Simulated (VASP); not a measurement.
Wanted: the native input for a VASP 6.6.1 run.

```yaml
Task: electric field gradients
Functional: PBE
Potentials_or_basis: VASP PAW PBE potentials, release 64 (Co, O)
Cutoff: 520 eV
k_mesh: 13 × 13 × 13
Occupations: fermi-dirac, width 0.08 eV
Spin: collinear spin, ferromagnetic start
Starting_moments: "[2.0, 0.0] μB"
Dipole_correction: no
Further_INCAR_settings: ALGO = Normal; EDIFF = 1e-08; NBANDS = 18
```

The structure of CoO (rocksalt type) lies in POSCAR:

```
CoO
1.0
    0.0000000000      2.0950741128      2.0950741128
    2.0950741128      0.0000000000      2.0950741128
    2.0950741128      2.0950741128      0.0000000000
Co O
1 1
Direct
    0.0000000000      0.0000000000      0.0000000000
    0.5000000000      0.5000000000      0.5000000000
```

This cell differs from its parent crystal: volume scaled by 0.96.

One way to write it, as run:

INCAR

```
  PREC = Accurate
  ENCUT = 520
  EDIFF = 1E-8
  ISMEAR = -1
  SIGMA = 0.08
  LREAL = F
  LASPH = T
  NELM = 150
  ALGO = Normal
  ISIF = 2
  LWAVE = F
  LCHARG = F
  ISPIN = 2
  MAGMOM = 2 0
  LORBIT = 11
  LMAXMIX = 4
  GGA = PE
  LEFG = T
  NBANDS = 18
```

KPOINTS

```
regular mesh
0
Gamma
  13 13 13
```

Potentials or basis: VASP PAW PBE potentials, release 64 (Co, O).

Launch:

```sh
$ cat potpaw_PBE.64/Co/POTCAR potpaw_PBE.64/O/POTCAR > POTCAR
$ mpirun -np 1 vasp_std > vasp.out
```

It gave:

```yaml
Pressure: 6.2 GPa
Net_moment: 2.68 μB per cell
Site_moments: Co +2.40; O +0.24 μB
Valence_electrons_inside_the_program's_atomic_spheres: Co 7.89; O 5.00
```

Caveat: without QUAD_EFG the Cq values of the log hold for a quadrupole moment of 1 mb, not for the nuclei; a cell with one magnetic atom can't hold antiferromagnetic order, which such compounds often take.

Run time: 34 s on 1 thread of Intel(R) Xeon(R) 6975P-C (Granite Rapids) (shared host), peak memory 0.18 GiB.
